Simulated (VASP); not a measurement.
# H3CF (P2_1/c) in VASP: notebook

The runs below take H3CF through single point, with LDA, PBEsol, PBE, r2SCAN.

Program: VASP 6.6.1. These are calculated values, not measurements. Logs are shortened: lines on timing, memory, paths and dates and some standing lists are left out, and cuts for length are marked.

## 1. The cell of the first run

The structure is monoclinic, space group P2_1/c (No. 14). The conventional cell has a = 3.457 Å, b = 7.407 Å, c = 6.295 Å, α = 90.00°, β = 108.93°, γ = 90.00°. H (site symmetry 1) has 1 C at 1.10 Å within 1.5 Å. Within 1.5 Å of H (site symmetry 1) lie 1 C at 1.10 Å. H (site symmetry 1) has 1 C at 1.10 Å within 1.5 Å. C (site symmetry 1) has 3 H at 1.10 Å and 1 F at 1.39 Å within 1.5 Å. F (site symmetry 1) has 1 C at 1.39 Å within 1.9 Å.

## 2. Single point, LDA

INCAR reads:

```
SYSTEM = H3CF
ALGO = Normal
EDIFF = 1E-6
ENCUT = 600
GGA = CA
GGA_COMPAT = .False.
ISIF = 2
ISMEAR = -1
LASPH = .True.
LCHARG = .True.
LELF = .True.
LREAL = .False.
LVHAR = .True.
LWAVE = .False.
NBANDS = 44
NELM = 120
PREC = Accurate
SIGMA = 0.02
```

KPOINTS reads:

```
k-points
0
Gamma
  2 2 2
  0 0 0
```

POSCAR reads:

```
H3CF
1.0
    3.4558831468      0.0000000000      0.0788836047
    0.0000000000      7.4074835505      0.0000000000
   -2.1774638282      0.0000000000      5.9059804350
H C F
12 4 4
Direct
    0.1737617203      0.6500162792      0.3926527575
    0.8262382797      0.1500162792      0.1073472425
    0.8262382797      0.3499837208      0.6073472425
    0.1737617203      0.8499837208      0.8926527575
    1.0078867131      0.6211094184      0.0912995266
   -0.0078867131      0.1211094184      0.4087004734
   -0.0078867131      0.3788905816      0.9087004734
    1.0078867131      0.8788905816      0.5912995266
    0.7091151780      0.5258802187      0.2524258228
    0.2908848220      0.0258802187      0.2475741772
    0.2908848220      0.4741197813      0.7475741772
    0.7091151780      0.9741197813      0.7524258228
    0.9072063813      0.6388529258      0.2388721133
    0.0927936187      0.1388529258      0.2611278867
    0.0927936187      0.3611470742      0.7611278867
    0.9072063813      0.8611470742      0.7388721133
    0.6832619047      0.7982680866      0.2109899931
    0.3167380953      0.2982680866      0.2890100069
    0.3167380953      0.2017319134      0.7890100069
    0.6832619047      0.7017319134      0.7109899931
```

Potentials or basis: VASP PAW LDA potentials, release 64 (H, C, F).

Started as:

```bash
cat potpaw_LDA.64/H/POTCAR potpaw_LDA.64/C/POTCAR potpaw_LDA.64/F/POTCAR > POTCAR
mpirun -np 1 vasp_std > vasp.out
```

OUTCAR:

```text
SYSTEM = H3CF
   EDIFF = 1E-6
   ENCUT = 600
   GGA = CA
   ISIF = 2
   ISMEAR = -1
   LASPH = .True.
   LREAL = .False.
   NELM = 120
   PREC = Accurate

 ion  position               nearest neighbor table
   1  0.174  0.650  0.393-  13 1.10
   2  0.826  0.150  0.107-  14 1.10
   3  0.826  0.350  0.607-  15 1.10
   4  0.174  0.850  0.893-  16 1.10
   5  0.008  0.621  0.091-  13 1.10
   6  0.992  0.121  0.409-  14 1.10
   7  0.992  0.379  0.909-  15 1.10
   8  0.008  0.879  0.591-  16 1.10
   9  0.709  0.526  0.252-  13 1.10
  10  0.291  0.026  0.248-  14 1.10
  11  0.291  0.474  0.748-  15 1.10
  12  0.709  0.974  0.752-  16 1.10
  13  0.907  0.639  0.239-   5 1.10   1 1.10   9 1.10  17 1.39
  14  0.093  0.139  0.261-   6 1.10   2 1.10  10 1.10  18 1.39
  15  0.093  0.361  0.761-   7 1.10   3 1.10  11 1.10  19 1.39
  16  0.907  0.861  0.739-   8 1.10   4 1.10  12 1.10  20 1.39
  17  0.683  0.798  0.211-  13 1.39
  18  0.317  0.298  0.289-  14 1.39
  19  0.317  0.202  0.789-  15 1.39
  20  0.683  0.702  0.711-  16 1.39

  LATTYP: Found a simple monoclinic cell.
 ALAT       =     3.4567833238
 B/A-ratio  =     2.1428833851
 C/A-ratio  =     1.7703978670
 COS(beta)  =    -0.2311581686

  Lattice vectors:

 A1 = (   3.4558831468,   0.0000000000,   0.0788836047)
 A2 = (   0.0000000000,  -7.4074835505,   0.0000000000)
 A3 = (  -1.2784193186,   0.0000000000,  -5.9848640397)

Analysis of symmetry for initial positions (statically):
=====================================================================
 Subroutine PRICEL returns:
 Original cell was already a primitive cell.

 Routine SETGRP: Setting up the symmetry group for a
 simple monoclinic supercell.

 Subroutine GETGRP returns: Found  4 space group operations
 (whereof  2 operations were pure point group operations)
 out of a pool of  4 trial point group operations.

The static configuration has the point symmetry S_2 .
 The point group associated with its full space group is C_2h.

Analysis of symmetry for dynamics (positions and initial velocities):
=====================================================================
 Subroutine PRICEL returns:
 Original cell was already a primitive cell.

 Routine SETGRP: Setting up the symmetry group for a
 simple monoclinic supercell.

 Subroutine GETGRP returns: Found  4 space group operations
 (whereof  2 operations were pure point group operations)
 out of a pool of  4 trial point group operations.

The dynamic configuration has the point symmetry S_2 .
 The point group associated with its full space group is C_2h.

 Subroutine INISYM returns: Found  4 space group operations
 (whereof  2 operations are pure point group operations),
 and found     1 'primitive' translations

----------------------------------------------------------------------------------------

                                     Primitive cell

  volume of cell :     152.4619

  direct lattice vectors                    reciprocal lattice vectors
     3.455883147  0.000000000  0.078883605     0.286946798  0.000000000  0.105793827
     0.000000000  7.407483551  0.000000000     0.000000000  0.134998612  0.000000000
    -2.177463828  0.000000000  5.905980435    -0.003832623  0.000000000  0.167906855

  length of vectors
     3.456783324  7.407483551  6.294597177     0.305828054  0.134998612  0.167950591

  position of ions in fractional coordinates (direct lattice)
     0.173761720  0.650016279  0.392652758
     0.826238280  0.150016279  0.107347242
     0.826238280  0.349983721  0.607347242
     0.173761720  0.849983721  0.892652758
     0.007886713  0.621109418  0.091299527
     0.992113287  0.121109418  0.408700473
[... 12 lines left out ...]
     0.316738095  0.201731913  0.789010007
     0.683261905  0.701731913  0.710989993

  ion indices of the primitive-cell ions
   primitive index   ion index
                 1           1
                 2           2
                 3           3
                 4           4
                 5           5
                 6           6
[... 12 lines left out ...]
                19          19
                20          20

----------------------------------------------------------------------------------------

 KPOINTS: k-points

Automatic generation of k-mesh.
 Grid dimensions read from file:
 generate k-points for:    2    2    2

 Generating k-lattice:

  Cartesian coordinates                     Fractional coordinates (reciprocal lattice)
     0.143473399  0.000000000  0.052896913     0.500000000  0.000000000  0.000000000
     0.000000000  0.067499306  0.000000000     0.000000000  0.500000000  0.000000000
    -0.001916312  0.000000000  0.083953428     0.000000000  0.000000000  0.500000000

  Length of vectors
     0.152914027  0.067499306  0.083975295

  Shift w.r.t. Gamma in fractional coordinates (k-lattice)
     0.000000000  0.000000000  0.000000000

 Subroutine IBZKPT returns following result:
 ===========================================

 Found      8 irreducible k-points:

 Following reciprocal coordinates:
            Coordinates               Weight
  0.000000  0.000000  0.000000      1.000000
  0.500000  0.000000  0.000000      1.000000
  0.000000  0.500000  0.000000      1.000000
  0.500000  0.500000  0.000000      1.000000
  0.000000  0.000000  0.500000      1.000000
  0.500000  0.000000  0.500000      1.000000
  0.000000  0.500000  0.500000      1.000000
  0.500000  0.500000  0.500000      1.000000
   k-points           NKPTS =      8   k-points in BZ     NKDIM =      8   number of bands    NBANDS=     44
   number of dos      NEDOS =    301   number of ions     NIONS =     20
   total plane-waves  NPLWV =  84000
   dimension x,y,z NGX =    28 NGY =   60 NGZ =   50
   dimension x,y,z NGXF=    56 NGYF=  120 NGZF=  100
   ions per type =              12   4   4
   NGX,Y,Z   is equivalent  to a cutoff of  13.47, 13.47, 13.21 a.u.
   NGXF,Y,Z  is equivalent  to a cutoff of  26.93, 26.93, 26.41 a.u.
 SYSTEM =  H3CF
   PREC   = accura    normal or accurate (medium, high low for compatibility)
   ISTART =      0    job   : 0-new  1-cont  2-samecut
   ICHARG =      2    charge: 1-file 2-atom 10-const
   ISPIN  =      1    spin polarized calculation?
   LNONCOLLINEAR =      F non collinear calculations
   LSORBIT =      F    spin-orbit coupling
   LASPH  =      T    aspherical Exc in radial PAW
   ENCUT  =  600.0 eV  44.10 Ry    6.64 a.u.   6.90 14.79 12.57*2*pi/ulx,y,z
   NELM   =    120;   NELMIN=  2; NELMDL= -5     # of ELM steps
   EDIFF  = 0.1E-05   stopping-criterion for ELM
   LREAL  =      F    real-space projection
   EDIFFG = 0.1E-04   stopping-criterion for IOM
   NSW    =      0    number of steps for IOM
   IBRION =     -1    ionic relax: 0-MD 1-quasi-New 2-CG
   NFREE  =      0    steps in history (QN), initial steepest desc. (CG)
   ISIF   =      2    stress and relaxation
   ISYM   =      2    0-nonsym 1-usesym 2-fastsym
   POTIM  = 0.5000    time-step for ionic-motion
   TEBEG  =    0.0;   TEEND  =   0.0 temperature during run
   PSTRESS=    0.0 pullay stress
   NELECT =      56.0000    total number of electrons
   NUPDOWN=      -1.0000    fix difference up-down
   EMIN   =  10.00;   EMAX   =-10.00  energy-range for DOS
   EFERMI =   0.00;   METHOD = LEGACY
   ISMEAR =    -1;   SIGMA  =   0.02  broadening in eV -4-tet -1-fermi 0-gaus
   EFERMI_NEDOS =   21; number of points for ismear=-14 and -15
   IALGO  =     38    algorithm
   IMIX   =      4    mixing-type and parameters
     AMIX     =   0.40;   BMIX     =  1.00
     AMIX_MAG =   1.60;   BMIX_MAG =  1.00
  volume/ion in A,a.u.               =       7.62        51.44
  Fermi-wavevector in a.u.,A,eV,Ry     =   1.172421  2.215555 18.702186  1.374572
  Thomas-Fermi vector in A             =   2.308850
   LORBIT       =      0    0 simple, 1 ext, 2 COOP (PROOUT), +10 PAW based schemes
   GGA     = CA    functional components
   LHFCALC =     F    Hartree Fock is set to
   AEXX    =    0.0000 exact exchange contribution
   IVDW    =     0    specifies the selected vdW correction
   LEPSILON=     F    determine dielectric tensor
   LRPA    =     F    only Hartree local field effects (RPA)
 non-spin polarized calculation
  energy-cutoff  :      600.00
  volume of cell :      152.46
 maximum number of plane-waves:      5124
 NGX is ok and might be reduce to    28
   NGX = 13   NGY = 29   NGZ = 25

 number of electron      55.9999999 magnetization

 Free energy of the ion-electron system (eV)
  ---------------------------------------------------
  ext. energy  EPLUGINS =         0.00000000
  ---------------------------------------------------
  free energy    TOTEN  =      -102.09719385 eV

  energy without entropy =     -102.09719385  energy(sigma->0) =     -102.09719385

 E-fermi :  -2.1932     XC(G=0):  -9.1141

 val. band max:       -2.7726573090   @ k =   0.0000   0.5000   0.0000
 cond. band min:       4.2024532090   @ k =   0.0000   0.0000   0.0000
 fundamental gap:      6.9751105180
 Fermi energy:        -2.1932439283

 k-point     1 :       0.0000    0.0000    0.0000
  band No.  band energies     occupation
      1     -25.3271      2.00000
      2     -25.2840      2.00000
      3     -25.2063      2.00000
      4     -25.1770      2.00000
      5     -12.9390      2.00000
      6     -12.4572      2.00000
[... 32 lines left out ...]
     39       8.6315      0.00000
     40       9.2881      0.00000

 k-point     2 :       0.5000    0.0000    0.0000
  band No.  band energies     occupation
      1     -25.2282      2.00000
      2     -25.2247      2.00000
      3     -25.1599      2.00000
      4     -25.1589      2.00000
      5     -12.5107      2.00000
      6     -12.3081      2.00000
[... 32 lines left out ...]
     39       8.0534      0.00000
     40       9.2189      0.00000

 k-point     3 :       0.0000    0.5000    0.0000
  band No.  band energies     occupation
      1     -25.3057      2.00000
      2     -25.3057      2.00000
      3     -25.1916      2.00000
      4     -25.1916      2.00000
      5     -12.6266      2.00000
      6     -12.6266      2.00000
[... 32 lines left out ...]
     39       9.5062      0.00000
     40       9.5062      0.00000

 k-point     4 :       0.5000    0.5000    0.0000
  band No.  band energies     occupation
      1     -25.2265      2.00000
      2     -25.2265      2.00000
      3     -25.1593      2.00000
      4     -25.1593      2.00000
      5     -12.4589      2.00000
      6     -12.4589      2.00000
[... 32 lines left out ...]
     39       8.5501      0.00000
     40       8.5501      0.00000

 k-point     5 :       0.0000    0.0000    0.5000
  band No.  band energies     occupation
      1     -25.2672      2.00000
      2     -25.2672      2.00000
      3     -25.2308      2.00000
      4     -25.2308      2.00000
      5     -12.7174      2.00000
      6     -12.7174      2.00000
[... 32 lines left out ...]
     39       9.0331      0.00000
     40       9.0331      0.00000

 k-point     6 :       0.5000    0.0000    0.5000
  band No.  band energies     occupation
      1     -25.1957      2.00000
      2     -25.1957      2.00000
      3     -25.1907      2.00000
      4     -25.1907      2.00000
      5     -12.3207      2.00000
      6     -12.3207      2.00000
[... 32 lines left out ...]
     39       8.5104      0.00000
     40       8.5104      0.00000

 k-point     7 :       0.0000    0.5000    0.5000
  band No.  band energies     occupation
      1     -25.2500      2.00000
      2     -25.2500      2.00000
      3     -25.2482      2.00000
      4     -25.2482      2.00000
      5     -12.4725      2.00000
      6     -12.4725      2.00000
[... 32 lines left out ...]
     39       9.0512      0.00000
     40       9.0512      0.00000

 k-point     8 :       0.5000    0.5000    0.5000
  band No.  band energies     occupation
      1     -25.1945      2.00000
      2     -25.1945      2.00000
      3     -25.1918      2.00000
      4     -25.1918      2.00000
      5     -12.3099      2.00000
      6     -12.3099      2.00000
[... 32 lines left out ...]
     39       8.3194      0.00000
     40       8.3194      0.00000
 [bands above 40 left out]

------------------------ aborting loop because EDIFF is reached ----------------------------------------

  FORCE on cell =-STRESS in cart. coord.  units (eV):
  Direction    XX          YY          ZZ          XY          YZ          ZX
  --------------------------------------------------------------------------------------
  -------------------------------------------------------------------------------------
  Total        0.3161885      1.1825189     -0.1424243      0.0000000      0.0000000      0.1464195
  in kB        3.3227324     12.4267437     -1.4966956      0.0000000      0.0000000      1.5386794
  external PRESSURE =       4.7509269 kB  Pullay stress =       0.0000000 kB

 VOLUME and BASIS-vectors are now :
 -----------------------------------------------------------------------------
  energy-cutoff  :      600.00
  volume of cell :      152.46
      direct lattice vectors                 reciprocal lattice vectors
     3.455883147  0.000000000  0.078883605     0.286946798  0.000000000  0.105793827
     0.000000000  7.407483551  0.000000000     0.000000000  0.134998612  0.000000000
    -2.177463828  0.000000000  5.905980435    -0.003832623  0.000000000  0.167906855

 POSITION                                       TOTAL-FORCE (eV/Angst)
 -----------------------------------------------------------------------------------
     -0.25449      4.81498      2.33271         0.025514      0.002064      0.039437
      2.62164      1.11124      0.69917        -0.025514      0.002064     -0.039437
      1.53291      2.59250      3.65216        -0.025514     -0.002064     -0.039437
     -1.34322      6.29624      5.28570         0.025514     -0.002064      0.039437
     -0.17155      4.60086      0.53984         0.026737     -0.005734     -0.034250
      2.53870      0.89712      2.49204        -0.026737     -0.005734      0.034250
[... 12 lines left out ...]
     -0.62343      1.49433      4.68486         0.197280     -0.324670      0.050688
      0.81312      5.19807      4.25299        -0.197280     -0.324670     -0.050688
 -----------------------------------------------------------------------------------
    total drift:                               -0.000000      0.000000     -0.000000

  FREE ENERGIE OF THE ION-ELECTRON SYSTEM (eV)
  ---------------------------------------------------
  free  energy   TOTEN  =      -102.0971938489 eV

  energy  without entropy=     -102.0971938489  energy(sigma->0) =     -102.09719385
```

Wall time 2.4 min (1 thread of Intel Xeon 8259CL, shared host); peak memory 0.24 GiB.

What came out:

| Quantity | Value |
| --- | --- |
| Free energy | -102.0972 eV |
| Pressure | 0.5 GPa |
| Largest force | 0.383 eV/Å |
| Band gap on the k mesh | 6.98 eV (least direct gap 6.98 eV) |

Forces on the atoms (eV/Å):
```
H    0.026  0.002  0.039
H   -0.026  0.002 -0.039
H   -0.026 -0.002 -0.039
H    0.026 -0.002  0.039
H    0.027 -0.006 -0.034
H   -0.027 -0.006  0.034
H   -0.027  0.006  0.034
H    0.027  0.006 -0.034
H   -0.032 -0.039  0.003
H    0.032 -0.039 -0.003
H    0.032  0.039 -0.003
H   -0.032  0.039  0.003
C    0.174 -0.283  0.044
C   -0.174 -0.283 -0.044
C   -0.174  0.283 -0.044
C    0.174  0.283  0.044
F   -0.197  0.325 -0.051
F    0.197  0.325  0.051
F    0.197 -0.325  0.051
F   -0.197 -0.325 -0.051
```

Caveat: the k points lie up to 0.93 Å⁻¹ apart. A hybrid or GW would open this gap; LDA tends to underestimate it.

(Continued in part 2 of 3.)
